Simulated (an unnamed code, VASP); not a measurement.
**One calculation of AgCl, two programs**

```
CELL_PARAMETERS angstrom
0.00000 2.77315 2.55130
2.77315 0.00000 2.55130
2.77315 2.77315 0.00000
ATOMIC_POSITIONS crystal
Ag 0.50000 0.50000 0.50000
Cl 0.00000 0.00000 0.00000
```

Change from the starting cell: strain +0.000 along x and y, -0.080 along z, atoms carried along.

Alike in both runs: task single point; functional r2SCAN; k mesh 8 × 8 × 8; occupations gaussian, width 0.05 eV; no spin polarisation.

|  | VASP | unnamed code |
| --- | --- | --- |
| version | VASP 6.6.1 | unnamed code |
| potentials or method | VASP PAW PBE potentials, release 64 (Ag, Cl) | scalar-relativistic, plane waves, PAW |
| plane-wave cutoff (eV) | 550 | 500 |
| valence electrons in the cell | 18 | 26 |

|  | VASP | unnamed code | unnamed code less VASP |
| --- | --- | --- | --- |
| gap on the k mesh at the Fermi level (eV) | 1.22 | 1.27 | +0.052 |
| least direct gap on the mesh (eV) | 4.08 | 4.13 | +0.043 |
| pressure (GPa) | 6.0 | 6.1 | +0.05 |
| traceless stress, the component that is largest in VASP (GPa) | 3.59 | 3.65 | +0.058 |

VASP's potentials were made for PBE, not for r2SCAN. With one functional, cell and mesh, what is left measures potentials, basis and numerics. VASP's potentials hold 18 valence electrons a cell and the unnamed code's 26, so a difference there can come from the potentials and not from the codes.

How long it took:

|  | VASP | unnamed code |
| --- | --- | --- |
| wall time | not given | 5.7 s |
| run on | 1 core | 1 thread |
| processor | Intel Xeon 6975P-C (Granite Rapids) | Arm Neoverse V1 |
| launch command | `mpirun -np 1 vasp_std > vasp.out` | `dft run input.yaml --threads 1 --pin off --max-ram 2560MiB --backend cpu --events-out ev --progress --plain --runs-dir out` |

Each time is that of a single run on a host shared with other jobs, which can slow it. A run may also have computed things that aren't shown. The unnamed code was a development build. These times show the scale of the cost.
